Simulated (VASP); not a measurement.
# FePt4 (P6_3/mmc) in VASP: single point with PBE

Aim: the single point of FePt4 with PBE.

Everything below comes from runs of VASP 6.6.1. Logs are shortened: lines on timing, memory, paths and dates and some standing lists are left out, and cuts for length are marked.

### Step 1. The cell of the first run

The structure is hexagonal, space group P6_3/mmc (No. 194). The conventional cell has a = 2.751 Å, b = 2.751 Å, c = 22.981 Å, α = 90.00°, β = 90.00°, γ = 120.00°. Fe (site symmetry -6m2) has 6 Pt at 2.65 Å and 6 Fe at 2.75 Å within 3.5 Å. Pt (site symmetry 3m) has 12 Pt at 2.75 to 2.90 Å within 3.6 Å. Pt (site symmetry 3m) has 3 Fe at 2.65 Å and 9 Pt at 2.75 to 2.90 Å within 3.5 Å.

### Step 2. Single point, PBE, collinear spin, ferromagnetic start

INCAR

```
SYSTEM = FePt4
  ALGO = Normal
  EDIFF = 1E-7
  ENCUT = 520
  GGA = PE
  ISIF = 2
  ISMEAR = 0
  ISPIN = 2
  LASPH = .True.
  LCHARG = .False.
  LMAXMIX = 4
  LORBIT = 11
  LREAL = .False.
  LWAVE = .False.
  MAGMOM = 4 4 0 0 0 0 0 0 0 0
  NBANDS = 63
  NELM = 150
  PREC = Accurate
  SIGMA = 0.1
```

KPOINTS

```
k-points
0
Gamma
  6 6 1
  0 0 0
```

POSCAR

```
FePt4
1.0
    2.7505101507      0.0000000000      0.0000000000
   -1.3752550753      2.3820116638      0.0000000000
    0.0000000000      0.0000000000     22.9808661243
Fe Pt
2 8
Direct
    0.3333333333      0.6666666667      0.7500000000
    0.6666666667      0.3333333333      0.2500000000
    0.3333333333      0.6666666667      0.9481105782
    0.3333333333      0.6666666667      0.1577004968
    0.3333333333      0.6666666667      0.3422995032
    0.3333333333      0.6666666667      0.5518894218
    0.6666666667      0.3333333333      0.8422995032
    0.6666666667      0.3333333333      0.0518894218
    0.6666666667      0.3333333333      0.4481105782
    0.6666666667      0.3333333333      0.6577004968
```

Potentials or basis: VASP PAW PBE potentials, release 64 (Fe, Pt).

The run is started by

```bash
$ cat potpaw_PBE.64/Fe/POTCAR potpaw_PBE.64/Pt/POTCAR > POTCAR
$ mpirun -np 1 vasp_std > vasp.out
```

OUTCAR:

```text
SYSTEM = FePt4
   EDIFF = 1E-7
   ENCUT = 520
   GGA = PE
   ISIF = 2
   ISMEAR = 0
   ISPIN = 2
   LASPH = .True.
   LORBIT = 11
   LREAL = .False.
   NELM = 150
   PREC = Accurate

 ion  position               nearest neighbor table
   1  0.333  0.667  0.750-   7 2.65  10 2.65   7 2.65  10 2.65   7 2.65  10 2.65
   2  0.667  0.333  0.250-   4 2.65   5 2.65   4 2.65   5 2.65   4 2.65   5 2.65
   3  0.333  0.667  0.948-   8 2.87   8 2.87   8 2.87   7 2.90   7 2.90   7 2.90
   4  0.333  0.667  0.158-   2 2.65   2 2.65   2 2.65   8 2.90   8 2.90   8 2.90
   5  0.333  0.667  0.342-   2 2.65   2 2.65   2 2.65   9 2.90   9 2.90   9 2.90
   6  0.333  0.667  0.552-   9 2.87   9 2.87   9 2.87  10 2.90  10 2.90  10 2.90
   7  0.667  0.333  0.842-   1 2.65   1 2.65   1 2.65   3 2.90   3 2.90   3 2.90
   8  0.667  0.333  0.052-   3 2.87   3 2.87   3 2.87   4 2.90   4 2.90   4 2.90
   9  0.667  0.333  0.448-   6 2.87   6 2.87   6 2.87   5 2.90   5 2.90   5 2.90
  10  0.667  0.333  0.658-   1 2.65   1 2.65   1 2.65   6 2.90   6 2.90   6 2.90

  LATTYP: Found a hexagonal cell.
 ALAT       =     2.7505101507
 C/A-ratio  =     8.3551286362

  Lattice vectors:

 A1 = (   2.7505101507,   0.0000000000,   0.0000000000)
 A2 = (  -1.3752550753,   2.3820116638,   0.0000000000)
 A3 = (   0.0000000000,   0.0000000000,  22.9808661243)

Analysis of symmetry for initial positions (statically):
=====================================================================
 Subroutine PRICEL returns:
 Original cell was already a primitive cell.

 Routine SETGRP: Setting up the symmetry group for a
 hexagonal supercell.

 Subroutine GETGRP returns: Found 24 space group operations
 (whereof 12 operations were pure point group operations)
 out of a pool of 24 trial point group operations.

The static configuration has the point symmetry D_3d.
 The point group associated with its full space group is D_6h.

Analysis of symmetry for dynamics (positions and initial velocities):
=====================================================================
 Subroutine PRICEL returns:
 Original cell was already a primitive cell.

 Routine SETGRP: Setting up the symmetry group for a
 hexagonal supercell.

 Subroutine GETGRP returns: Found 24 space group operations
 (whereof 12 operations were pure point group operations)
 out of a pool of 24 trial point group operations.

The dynamic configuration has the point symmetry D_3d.
 The point group associated with its full space group is D_6h.

Analysis of structural, dynamic, and magnetic symmetry:
=====================================================================
 Subroutine PRICEL returns:
 Original cell was already a primitive cell.

 Routine SETGRP: Setting up the symmetry group for a
 hexagonal supercell.

 Subroutine GETGRP returns: Found 24 space group operations
 (whereof 12 operations were pure point group operations)
 out of a pool of 24 trial point group operations.

The overall configuration has the point symmetry D_3d.
 The point group associated with its full space group is D_6h.

 Subroutine INISYM returns: Found 24 space group operations
 (whereof 12 operations are pure point group operations),
 and found     1 'primitive' translations

----------------------------------------------------------------------------------------

                                     Primitive cell

  volume of cell :     150.5648

  direct lattice vectors                    reciprocal lattice vectors
     2.750510151  0.000000000  0.000000000     0.363568918  0.209906613  0.000000000
    -1.375255075  2.382011664  0.000000000     0.000000000  0.419813226  0.000000000
     0.000000000  0.000000000 22.980866124     0.000000000  0.000000000  0.043514461

  length of vectors
     2.750510151  2.750510151 22.980866124     0.419813226  0.419813226  0.043514461

  position of ions in fractional coordinates (direct lattice)
     0.333333333  0.666666667  0.750000000
     0.666666667  0.333333333  0.250000000
     0.333333333  0.666666667  0.948110578
     0.333333333  0.666666667  0.157700497
     0.333333333  0.666666667  0.342299503
     0.333333333  0.666666667  0.551889422
     0.666666667  0.333333333  0.842299503
     0.666666667  0.333333333  0.051889422
     0.666666667  0.333333333  0.448110578
     0.666666667  0.333333333  0.657700497

[... 59 lines left out ...]
   ICHARG =      2    charge: 1-file 2-atom 10-const
   ISPIN  =      2    spin polarized calculation?
   LNONCOLLINEAR =      F non collinear calculations
   LSORBIT =      F    spin-orbit coupling
   LASPH  =      T    aspherical Exc in radial PAW
   ENCUT  =  520.0 eV  38.22 Ry    6.18 a.u.   5.11  5.11 42.73*2*pi/ulx,y,z
   NELM   =    150;   NELMIN=  2; NELMDL= -5     # of ELM steps
   EDIFF  = 0.1E-06   stopping-criterion for ELM
   LREAL  =      F    real-space projection
   EDIFFG = 0.1E-05   stopping-criterion for IOM
   NSW    =      0    number of steps for IOM
   IBRION =     -1    ionic relax: 0-MD 1-quasi-New 2-CG
   NFREE  =      0    steps in history (QN), initial steepest desc. (CG)
   ISIF   =      2    stress and relaxation
   ISYM   =      2    0-nonsym 1-usesym 2-fastsym
   POTIM  = 0.5000    time-step for ionic-motion
   TEBEG  =    0.0;   TEEND  =   0.0 temperature during run
   PSTRESS=    0.0 pullay stress
   NELECT =      96.0000    total number of electrons
   NUPDOWN=      -1.0000    fix difference up-down
   EMIN   =  10.00;   EMAX   =-10.00  energy-range for DOS
   EFERMI =   0.00;   METHOD = LEGACY
   ISMEAR =     0;   SIGMA  =   0.10  broadening in eV -4-tet -1-fermi 0-gaus
   EFERMI_NEDOS =   21; number of points for ismear=-14 and -15
   IALGO  =     38    algorithm
   IMIX   =      4    mixing-type and parameters
     AMIX     =   0.40;   BMIX     =  1.00
     AMIX_MAG =   1.60;   BMIX_MAG =  1.00
  volume/ion in A,a.u.               =      15.06       101.61
  Fermi-wavevector in a.u.,A,eV,Ry     =   1.409042  2.662704 27.013014  1.985401
  Thomas-Fermi vector in A             =   2.531139
   LORBIT       =     11    0 simple, 1 ext, 2 COOP (PROOUT), +10 PAW based schemes
   GGA     = PE    functional components
   LHFCALC =     F    Hartree Fock is set to
   AEXX    =    0.0000 exact exchange contribution
   IVDW    =     0    specifies the selected vdW correction
   LEPSILON=     F    determine dielectric tensor
   LRPA    =     F    only Hartree local field effects (RPA)
 spin polarized calculation
 Gauss-broadening in eV      SIGMA  =   0.10
  energy-cutoff  :      520.00
  volume of cell :      150.56
 maximum number of plane-waves:      4077
   NGX = 11   NGY = 11   NGZ = 85

 number of electron      95.9999989 magnetization       6.9313653

 Free energy of the ion-electron system (eV)
  ---------------------------------------------------
  ext. energy  EPLUGINS =         0.00000000
  ---------------------------------------------------
  free energy    TOTEN  =       -66.47255039 eV

  energy without entropy =      -66.43781406  energy(sigma->0) =      -66.45518222

 E-fermi :   9.6637     XC(G=0): -13.1228

 val. band max:        9.6269087402   @ k =   0.5000  -0.0000   0.0000
 cond. band min:       9.6782175589   @ k =   0.3333   0.3333   0.0000
 fundamental gap:      0.0513088187
 Fermi energy:         9.6637158099

 spin component 1

 k-point     1 :       0.0000    0.0000    0.0000
  band No.  band energies     occupation
      1       0.0428      1.00000
      2       0.3306      1.00000
      3       0.4233      1.00000
      4       1.0384      1.00000
      5       1.5113      1.00000
      6       1.9503      1.00000
[... 430 lines left out ...]
     59      15.3101      0.00000
     60      15.3101      0.00000
 Fermi energy:         9.6637158099

 spin component 2

 k-point     1 :       0.0000    0.0000    0.0000
  band No.  band energies     occupation
      1       0.0927      1.00000
      2       0.3451      1.00000
      3       0.5087      1.00000
      4       1.0673      1.00000
      5       1.5754      1.00000
      6       1.9900      1.00000
[... 430 lines left out ...]
     59      15.5218      0.00000
     60      15.5218      0.00000
 [bands above 60 left out]

------------------------ aborting loop because EDIFF is reached ----------------------------------------

  FORCE on cell =-STRESS in cart. coord.  units (eV):
  Direction    XX          YY          ZZ          XY          YZ          ZX
  --------------------------------------------------------------------------------------
  -------------------------------------------------------------------------------------
  Total       -0.4679498     -0.4679498     -0.3359521     -0.0000000      0.0000000      0.0000000
  in kB       -4.9795066     -4.9795066     -3.5749041     -0.0000000      0.0000000      0.0000000
  external PRESSURE =      -4.5113058 kB  Pullay stress =       0.0000000 kB

 VOLUME and BASIS-vectors are now :
 -----------------------------------------------------------------------------
  energy-cutoff  :      520.00
  volume of cell :      150.56
      direct lattice vectors                 reciprocal lattice vectors
     2.750510151  0.000000000  0.000000000     0.363568918  0.209906613  0.000000000
    -1.375255075  2.382011664  0.000000000     0.000000000  0.419813226  0.000000000
     0.000000000  0.000000000 22.980866124     0.000000000  0.000000000  0.043514461

 POSITION                                       TOTAL-FORCE (eV/Angst)
 -----------------------------------------------------------------------------------
     -0.00000      1.58801     17.23565         0.000000      0.000000      0.000000
      1.37526      0.79400      5.74522        -0.000000     -0.000000      0.000000
     -0.00000      1.58801     21.78840         0.000000     -0.000000     -0.001532
     -0.00000      1.58801      3.62409         0.000000      0.000000      0.005202
     -0.00000      1.58801      7.86634         0.000000      0.000000     -0.005202
     -0.00000      1.58801     12.68290        -0.000000     -0.000000      0.001532
      1.37526      0.79400     19.35677        -0.000000      0.000000     -0.005202
      1.37526      0.79400      1.19246        -0.000000     -0.000000      0.001532
      1.37526      0.79400     10.29797         0.000000      0.000000     -0.001532
      1.37526      0.79400     15.11453         0.000000      0.000000      0.005202
 -----------------------------------------------------------------------------------
    total drift:                               -0.000000      0.000000     -0.000000

  FREE ENERGIE OF THE ION-ELECTRON SYSTEM (eV)
  ---------------------------------------------------
  free  energy   TOTEN  =       -66.4725503856 eV

  energy  without entropy=      -66.4378140587  energy(sigma->0) =      -66.45518222

 total charge

# of ion       s       p       d       tot
------------------------------------------
    1        0.407   0.435   6.126   6.968
    2        0.407   0.435   6.126   6.968
    3        0.623   0.552   8.044   9.219
    4        0.669   0.601   8.028   9.298
    5        0.669   0.601   8.028   9.298
    6        0.623   0.552   8.044   9.219
    7        0.669   0.601   8.028   9.298
    8        0.623   0.552   8.044   9.219
    9        0.623   0.552   8.044   9.219
   10        0.669   0.601   8.028   9.298
--------------------------------------------------
tot          5.982   5.482  76.543  88.007

 magnetization (x)

# of ion       s       p       d       tot
------------------------------------------
    1        0.004  -0.003   2.962   2.964
    2        0.004  -0.003   2.962   2.964
    3       -0.003  -0.002   0.027   0.022
    4       -0.011  -0.017   0.241   0.214
    5       -0.011  -0.017   0.241   0.214
    6       -0.003  -0.002   0.027   0.022
    7       -0.011  -0.017   0.241   0.214
    8       -0.003  -0.002   0.027   0.022
    9       -0.003  -0.002   0.027   0.022
   10       -0.011  -0.017   0.241   0.214
--------------------------------------------------
tot         -0.049  -0.081   7.000   6.870
```

Wall time 7.7 min (1 thread of Intel Xeon (Emerald Rapids), shared host); peak memory 0.37 GiB.

What came out:

| Item | Value |
| --- | --- |
| Free energy | -66.4726 eV |
| Pressure | -0.5 GPa |
| Largest force | 0.005 eV/Å |
| Net moment | 6.93 μB per cell |
| Site moments | Fe +2.96; Pt +0.02, +0.21 (each value once) μB |
| Valence electrons inside the program's atomic spheres | Fe 6.97; Pt 9.22, 9.30 (each value once) |

Forces in eV/Å, atoms in the order of the input:
```
Fe   0.000  0.000  0.000
Fe   0.000  0.000  0.000
Pt   0.000  0.000 -0.002
Pt   0.000  0.000  0.005
Pt   0.000  0.000 -0.005
Pt   0.000  0.000  0.002
Pt   0.000  0.000 -0.005
Pt   0.000  0.000  0.002
Pt   0.000  0.000 -0.002
Pt   0.000  0.000  0.005
```

Caveat: the k points lie up to 0.44 Å⁻¹ apart; spin-orbit coupling is left out, which moves the levels of the heavy elements.
